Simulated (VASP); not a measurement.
Wanted: the native input for a VASP 6.6.1 run.

```yaml
Task: single point
Functional: PBE
Potentials_or_basis: VASP PAW PBE potentials, release 64 (Tl_d)
Cutoff: 400 eV
k_mesh: 6 × 6 × 6
Occupations: gaussian, width 0.1 eV
Spin: no spin polarisation
Dipole_correction: no
Further_INCAR_settings: ALGO = Normal; EDIFF = 1e-06; NBANDS = 12
```

The structure of Tl lies in POSCAR:

```
Tl
1.0
    2.9952884979     -2.9950937515      0.0000000000
    2.9952884979      2.9950937515      0.0000000000
   -0.0018581526      0.0000000000      4.2336875318
Tl
1
Direct
    0.9955163100      0.9955163100      0.9906768000
```

These files were run (other wordings do the same):

INCAR

```
SYSTEM = Tl
  PREC = Accurate
  ENCUT = 400
  EDIFF = 1E-6
  ISMEAR = 0
  SIGMA = 0.1
  LREAL = .False.
  LASPH = .True.
  NELM = 120
  ALGO = Normal
  ISIF = 2
  LWAVE = .False.
  LCHARG = .True.
  GGA = PE
  LELF = .True.
  LVHAR = .True.
  NBANDS = 12
  GGA_COMPAT = .False.
```

KPOINTS

```
Automatic mesh
0
Gamma
  6 6 6
  0 0 0
```

Potentials or basis: VASP PAW PBE potentials, release 64 (Tl_d).

Command:

```bash
$ cat potpaw_PBE.64/Tl_d/POTCAR > POTCAR
$ mpirun -np 1 vasp_std > vasp.out
```

Results of the run:

```json
{
  "Pressure": "-2.3 GPa",
  "Band gap on the k mesh": "zero (an odd number of electrons rules out a gap without spin polarisation)"
}
```

Caveat: spin-orbit coupling is left out, which moves the levels of the heavy elements.

It took 26 s on 1 thread of Intel Xeon 8259CL, with other jobs on the host, peak memory 0.18 GiB.
